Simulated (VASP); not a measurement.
Write the native input for VASP 6.6.1 that does the following.

```yaml
Task: single point
Functional: LDA
Potentials_or_basis: VASP PAW LDA potentials, release 64 (C)
Cutoff: 520 eV
k_mesh: 21 × 21 × 1
Occupations: gaussian, width 0.1 eV
Spin: no spin polarisation
Dipole_correction: yes
Further_INCAR_settings: ALGO = Normal; EDIFF = 1e-06; NBANDS = 11; NELMDL = -8
```

The structure of C lies in POSCAR:

```
C
1.0
    2.4520000000      0.0000000000      0.0000000000
   -1.2260000000      2.1234942901      0.0000000000
    0.0000000000      0.0000000000     28.0000000000
C
2
Direct
    0.3333333333      0.6666666667      0.5153035714
    0.6666666667      0.3333333333      0.4846964286
```

One way to write it, as run:

INCAR

```
SYSTEM = C
PREC = Accurate
ENCUT = 520
EDIFF = 1E-6
ISMEAR = 0
SIGMA = 0.1
LREAL = .FALSE.
LASPH = .TRUE.
NELM = 120
ALGO = Normal
ISIF = 2
LWAVE = .FALSE.
LCHARG = .FALSE.
LDIPOL = .TRUE.
IDIPOL = 3
DIPOL = 0.5 0.5 0.500
GGA = CA
NBANDS = 11
GGA_COMPAT = .FALSE.
NELMDL = -8
```

KPOINTS

```
Automatic mesh
0
G
  21 21 1
  0 0 0
```

Potentials or basis: VASP PAW LDA potentials, release 64 (C).

Launch:

```sh
$ cat potpaw_LDA.64/C/POTCAR > POTCAR
$ mpirun -np 1 vasp_std > vasp.out
```

It gave:

* Largest force: 9.928 eV/Å
* Band gap on the k mesh: zero (bands 4 and 5 overlap by 2.09 eV)

Wall time 2.1 min on 1 thread of Intel(R) Xeon(R) Processor (Emerald Rapids) (shared host), peak memory 0.22 GiB.
